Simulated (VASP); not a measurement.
# Pt (Im-3m) in VASP: elastic constants with PBEsol+D3(BJ)

Aim: the elastic constants of Pt with PBEsol+D3(BJ).

All numbers are computed with VASP 6.6.1; they aren't measurements. Logs are shortened: lines on timing, memory, paths and dates and some standing lists are left out, and cuts for length are marked.

## Step 1: The cell of the first run

Symmetry: Im-3m, No. 229, cubic system. The conventional cell has a = 3.168 Å, b = 3.168 Å, c = 3.168 Å, α = 90.00°, β = 90.00°, γ = 90.00°. Within 3.6 Å of Pt (site symmetry m-3m) lie 14 Pt at 2.74 to 3.17 Å.

This isn't the form of Pt at room conditions, which is fcc.

## Step 2: Elastic constants, PBEsol+D3(BJ)

The input, INCAR:

```
PREC     = Accurate       # precision mode
ENCUT    = 600            # plane-wave cutoff, eV
EDIFF    = 1E-8           # SCF threshold, eV
ISMEAR   = 1              # smearing method
SIGMA    = 0.1            # smearing width, eV
LREAL    = False          # projectors in reciprocal space
LASPH    = True           # aspherical terms in the spheres
NELM     = 100            # most SCF steps
ALGO     = Normal         # electronic algorithm
ISIF     = 3              # what is computed and relaxed
LWAVE    = False          # write WAVECAR
LCHARG   = False          # write CHGCAR
GGA      = PS             # functional
IVDW     = 12             # dispersion correction
NBANDS   = 11             # bands
IBRION   = 6              # ionic algorithm
NFREE    = 2            
POTIM    = 0.015          # step
NSW      = 1              # ionic steps
```

The input, KPOINTS:

```
regular mesh
0
Gamma
  19 19 19
```

The input, POSCAR:

```
Pt
1.0
   -1.5842200000      1.5842200000      1.5842200000
    1.5842200000     -1.5842200000      1.5842200000
    1.5842200000      1.5842200000     -1.5842200000
Pt
1
Direct
    0.0000000000      0.0000000000      0.0000000000
```

Potentials or basis: VASP PAW PBE potentials, release 64 (Pt).

Launch:

```bash
cat potpaw_PBE.64/Pt/POTCAR > POTCAR
mpirun -np 1 vasp_std > vasp.out
```

OUTCAR:

```text
PREC = Accurate
   ENCUT = 600
   EDIFF = 1E-8
   ISMEAR = 1
   LREAL = False
   LASPH = True
   NELM = 100
   ISIF = 3
   GGA = PS
   IVDW = 12
   IBRION = 6
   NFREE = 2
   POTIM = 0.015
   NSW = 1
 IVDW          = 12

 ion  position               nearest neighbor table
   1  0.000  0.000  0.000-

  LATTYP: Found a body centered cubic cell.
 ALAT       =     3.1684400000

  Lattice vectors:

 A1 = (  -1.5842200000,   1.5842200000,   1.5842200000)
 A2 = (   1.5842200000,  -1.5842200000,   1.5842200000)
 A3 = (   1.5842200000,   1.5842200000,  -1.5842200000)

Analysis of symmetry for initial positions (statically):
=====================================================================
 Subroutine PRICEL returns:
 Original cell was already a primitive cell.

 Routine SETGRP: Setting up the symmetry group for a
 body centered cubic supercell.

 Subroutine GETGRP returns: Found 48 space group operations
 (whereof 48 operations were pure point group operations)
 out of a pool of 48 trial point group operations.

The static configuration has the point symmetry O_h .

Analysis of symmetry for dynamics (positions and initial velocities):
=====================================================================
 Subroutine PRICEL returns:
 Original cell was already a primitive cell.

 Routine SETGRP: Setting up the symmetry group for a
 body centered cubic supercell.

 Subroutine GETGRP returns: Found 48 space group operations
 (whereof 48 operations were pure point group operations)
 out of a pool of 48 trial point group operations.

The dynamic configuration has the point symmetry O_h .

 Subroutine INISYM returns: Found 48 space group operations
 (whereof 48 operations are pure point group operations),
 and found     1 'primitive' translations

----------------------------------------------------------------------------------------

                                     Primitive cell

  volume of cell :      15.9040

  direct lattice vectors                    reciprocal lattice vectors
    -1.584220000  1.584220000  1.584220000     0.000000000  0.315612731  0.315612731
     1.584220000 -1.584220000  1.584220000     0.315612731  0.000000000  0.315612731
     1.584220000  1.584220000 -1.584220000     0.315612731  0.315612731  0.000000000

  length of vectors
     2.743949530  2.743949530  2.743949530     0.446343804  0.446343804  0.446343804

  position of ions in fractional coordinates (direct lattice)
     0.000000000  0.000000000  0.000000000

  ion indices of the primitive-cell ions
   primitive index   ion index
                 1           1

----------------------------------------------------------------------------------------

 KPOINTS: regular mesh

Automatic generation of k-mesh.
 Grid dimensions read from file:
 generate k-points for:   19   19   19

 Generating k-lattice:

  Cartesian coordinates                     Fractional coordinates (reciprocal lattice)
     0.000000000  0.016611196  0.016611196     0.052631579  0.000000000  0.000000000
     0.016611196  0.000000000  0.016611196     0.000000000  0.052631579  0.000000000
     0.016611196  0.016611196  0.000000000     0.000000000  0.000000000  0.052631579

  Length of vectors
     0.023491779  0.023491779  0.023491779

  Shift w.r.t. Gamma in fractional coordinates (k-lattice)
     0.000000000  0.000000000  0.000000000

 Subroutine IBZKPT returns following result:
 ===========================================

 Found    220 irreducible k-points:

 Following reciprocal coordinates:
            Coordinates               Weight
  0.000000  0.000000  0.000000      1.000000
  0.052632  0.000000  0.000000     12.000000
  0.105263  0.000000  0.000000     12.000000
  0.157895  0.000000  0.000000     12.000000
  0.210526  0.000000  0.000000     12.000000
  0.263158  0.000000  0.000000     12.000000
[... 16 lines left out ...]
  0.263158  0.105263 -0.000000     48.000000
  0.315789  0.105263  0.000000     48.000000
 [... further k-points ...]
   k-points           NKPTS =    220   k-points in BZ     NKDIM =    220   number of bands    NBANDS=     11
   number of dos      NEDOS =    301   number of ions     NIONS =      1
   total plane-waves  NPLWV =  13824
   dimension x,y,z NGX =    24 NGY =   24 NGZ =   24
   dimension x,y,z NGXF=    48 NGYF=   48 NGZF=   48
   ions per type =               1
   NGX,Y,Z   is equivalent  to a cutoff of  14.54, 14.54, 14.54 a.u.
[... 22 lines left out ...]
   NELECT =      10.0000    total number of electrons
   NUPDOWN=      -1.0000    fix difference up-down
   EMIN   =  10.00;   EMAX   =-10.00  energy-range for DOS
   EFERMI =   0.00;   METHOD = LEGACY
   ISMEAR =     1;   SIGMA  =   0.10  broadening in eV -4-tet -1-fermi 0-gaus
   EFERMI_NEDOS =   21; number of points for ismear=-14 and -15
   IALGO  =     38    algorithm
   IMIX   =      4    mixing-type and parameters
     AMIX     =   0.40;   BMIX     =  1.00
     AMIX_MAG =   1.60;   BMIX_MAG =  1.00
  volume/ion in A,a.u.               =      15.90       107.33
  Fermi-wavevector in a.u.,A,eV,Ry     =   1.402510  2.650360 26.763132  1.967035
  Thomas-Fermi vector in A             =   2.525265
   LORBIT       =      0    0 simple, 1 ext, 2 COOP (PROOUT), +10 PAW based schemes
   GGA     = PS    functional components
   LHFCALC =     F    Hartree Fock is set to
   AEXX    =    0.0000 exact exchange contribution
   IVDW    =    12    specifies the selected vdW correction
   LEPSILON=     F    determine dielectric tensor
   LRPA    =     F    only Hartree local field effects (RPA)
 finite differences with symmetry
 non-spin polarized calculation
 Methfessel and Paxton  Order N= 1 SIGMA  =   0.10
  energy-cutoff  :      600.00
  volume of cell :       15.90
 maximum number of plane-waves:       555
 NGX is ok and might be reduce to    24
   NGX = 11   NGY = 11   NGZ = 11

--------------------------------------- Ionic step        1  -------------------------------------------

 number of electron      10.0000000 magnetization

 number of electron       9.9999999 magnetization

 Free energy of the ion-electron system (eV)
  ---------------------------------------------------
  ext. energy  EPLUGINS =         0.00000000
  ---------------------------------------------------
  free energy    TOTEN  =        -6.81677658 eV

  energy without entropy =       -6.81516773  energy(sigma->0) =       -6.81624030

------------------------ aborting loop because EDIFF is reached ----------------------------------------

 Edisp (eV)   -0.71015

 E8    (eV) :    -0.4857
[... 102 lines left out ...]
  FREE ENERGIE OF THE ION-ELECTRON SYSTEM (eV)
  ---------------------------------------------------
  free  energy   TOTEN  =        -7.5530839600 eV

  energy  without entropy=       -7.5518338326  energy(sigma->0) =       -7.55266725

 E-fermi :  10.1622     XC(G=0): -13.3966

 val. band max:       10.1604919264   @ k =  -0.1053   0.3684   0.1053
 cond. band min:      10.1632626641   @ k =  -0.3684   0.4211   0.3158
 fundamental gap:      0.0027707377
 Fermi energy:        10.1621815579

 k-point     1 :       0.0000    0.0000    0.0000
  band No.  band energies     occupation
      1       0.5184      2.00000
      2       6.5541      2.00000
      3       6.6851      2.00000
      4       6.6851      2.00000
      5       9.0947      2.00000
      6       9.2666      2.00000
      7      27.1570      0.00000
      8      27.1570      0.00000
      9      27.4545      0.00000
     10      37.2877      0.00000
     11      37.4426      0.00000
[... 310 lines left out ...]
  band No.  band energies     occupation
      1       3.7851      2.00000
      2       5.4337      2.00000
      3       7.3534      2.00000
      4       8.8966      2.00000
      5       9.6217      2.00000
      6      10.9915     -0.00000
      7      19.8352      0.00000
      8      24.2187      0.00000
      9      26.6339      0.00000
     10      32.4764      0.00000
     11      35.3166      0.00000

 [... further k-points ...]

[... ionic steps 4 to 12 ...]

--------------------------------------- Ionic step       13  -------------------------------------------

 number of electron       9.9999999 magnetization

------------------------ aborting loop because EDIFF is reached ----------------------------------------
[... 73 lines left out ...]
--------------------------------------- Ionic step       15  -------------------------------------------

 number of electron      10.0000000 magnetization

 Free energy of the ion-electron system (eV)
  ---------------------------------------------------
  ext. energy  EPLUGINS =         0.00000000
  ---------------------------------------------------
  free energy    TOTEN  =        -6.81677676 eV

  energy without entropy =       -6.81516791  energy(sigma->0) =       -6.81624048

 E-fermi :   9.8950     XC(G=0): -13.3078

 val. band max:        9.8918187220   @ k =  -0.2632   0.3158   0.1579
 cond. band min:       9.8962279554   @ k =  -0.3684   0.4211   0.3158
 fundamental gap:      0.0044092334
 Fermi energy:         9.8950193985

 k-point     1 :       0.0000    0.0000    0.0000
  band No.  band energies     occupation
      1       0.4060      2.00000
      2       6.4532      2.00000
      3       6.4532      2.00000
      4       6.4532      2.00000
      5       8.9407      2.00000
      6       8.9407      2.00000
      7      26.9876      0.00000
      8      26.9876      0.00000
      9      26.9876      0.00000
     10      36.9129      0.00000
     11      36.9129      0.00000
[... 354 lines left out ...]
  FREE ENERGIE OF THE ION-ELECTRON SYSTEM (eV)
  ---------------------------------------------------
  free  energy   TOTEN  =        -7.5269308069 eV

  energy  without entropy=       -7.5253219566  energy(sigma->0) =       -7.52639452

 INTERNAL STRAIN TENSORS FROM STRAINED CELLS
 ============================================

 INTERNAL STRAIN TENSOR FOR ION    1 for displacements in x,y,z  (eV/Angst):
          X           Y           Z          XY          YZ          ZX
  --------------------------------------------------------------------------------
  x    -0.00000    -0.00000    -0.00000     0.00000    -0.00000    -0.00000
  y     0.00000     0.00000    -0.00000    -0.00000     0.00000     0.00000
  z     0.00000    -0.00000     0.00000     0.00000    -0.00000    -0.00000

 INTERNAL STRAIN TENSORS FROM DISPLACED ATOMS
 ============================================

 INTERNAL STRAIN TENSOR FOR ION    1 for displacements in x,y,z  (eV/Angst):
          X           Y           Z          XY          YZ          ZX
  --------------------------------------------------------------------------------
  x     0.00000     0.00000     0.00000     0.00000     0.00000     0.00000
  y     0.00000     0.00000     0.00000     0.00000     0.00000     0.00000
  z     0.00000     0.00000     0.00000     0.00000     0.00000     0.00000

 Eigenvectors and eigenvalues of the dynamical matrix
 ----------------------------------------------------

   1 f/i=    0.000000 THz     0.000000 2PiTHz    0.000000 cm-1     0.000000 meV
             X         Y         Z           dx          dy          dz
      0.000000  0.000000  0.000000    -0.899088    0.437769    0.000000

   2 f/i=    0.000000 THz     0.000000 2PiTHz    0.000000 cm-1     0.000000 meV
             X         Y         Z           dx          dy          dz
      0.000000  0.000000  0.000000     0.000000    0.000000    1.000000

   3 f/i=    0.000000 THz     0.000000 2PiTHz    0.000000 cm-1     0.000000 meV
             X         Y         Z           dx          dy          dz
      0.000000  0.000000  0.000000    -0.437769   -0.899088    0.000000

--------------------------------------------------------------------------------------------------------

 ELASTIC MODULI CONTR FROM IONIC RELAXATION (kBar)
 Direction    XX          YY          ZZ          XY          YZ          ZX
 --------------------------------------------------------------------------------
 XX           0.0000      0.0000      0.0000      0.0000      0.0000      0.0000
 YY           0.0000      0.0000      0.0000      0.0000      0.0000      0.0000
 ZZ           0.0000      0.0000      0.0000      0.0000      0.0000      0.0000
 XY           0.0000      0.0000      0.0000      0.0000      0.0000      0.0000
 YZ           0.0000      0.0000      0.0000      0.0000      0.0000      0.0000
 ZX           0.0000      0.0000      0.0000      0.0000      0.0000      0.0000
 --------------------------------------------------------------------------------

 TOTAL ELASTIC MODULI (kBar)
 Direction    XX          YY          ZZ          XY          YZ          ZX
 --------------------------------------------------------------------------------
 XX        1376.9348   2606.7934   2606.7934     -0.0000      0.0000      0.0000
 YY        2606.7934   1376.9348   2606.7934      0.0000     -0.0000     -0.0000
 ZZ        2606.7934   2606.7934   1376.9348      0.0000     -0.0000      0.0000
 XY          -0.0000      0.0000      0.0000   1236.1899      0.0000      0.0000
 YZ           0.0000     -0.0000     -0.0000      0.0000   1236.1899      0.0000
 ZX           0.0000     -0.0000      0.0000      0.0000      0.0000   1236.1899
 --------------------------------------------------------------------------------
```

Wall time 52 min (1 thread of Oxide Virtual Turin-like, shared host); peak memory 0.7 GiB.

What came out:

```
Elastic constants C11, C12, C44 : 119, 242, 124 GPa
Voigt bulk modulus              : 201 GPa
Dispersion energy per atom      : -0.710 eV
```

Elastic tensor in Voigt notation (GPa, in the Cartesian axes of the cell as first typed):
```
119 242 242   0   0   0
242 119 242   0   0   0
242 242 119   0   0   0
  0   0   0 124   0   0
  0   0   0   0 124   0
  0   0   0   0   0 124
```

Clamped-ion elastic tensor (GPa):
```
119 242 242   0   0   0
242 119 242   0   0   0
242 242 119   0   0   0
  0   0   0 124   0   0
  0   0   0   0 124   0
  0   0   0   0   0 124
```

Pressure term: the cell is under a tension of 18.4 GPa (a pressure of −18.4 GPa), the mean of the first three numbers on the first "in kB" line of OUTCAR. VASP's IBRION = 6 tables leave the pressure out of the nine constants of the upper-left block (C11, C12, …, C33). This is a convention, and it matters only for a stressed cell: the moduli and the test of stability need the slopes of stress against strain, which include it. So 18.4 GPa was taken from those nine, and the others, such as C44, are unchanged. That makes C11 119 GPa in place of 138, and the Voigt bulk modulus 201 GPa in place of 220. The table in the OUTCAR excerpt is as VASP printed it.

Caveat: the cell is under stress, which shifts elastic constants; three body term missing; the elastic tensor has a negative eigenvalue, so either the cell is unstable as it stands or the mesh is too thin; the PAW data sets were made with another functional, which shifts forces and pressure a little; spin-orbit coupling is left out, which moves the levels of the heavy elements.
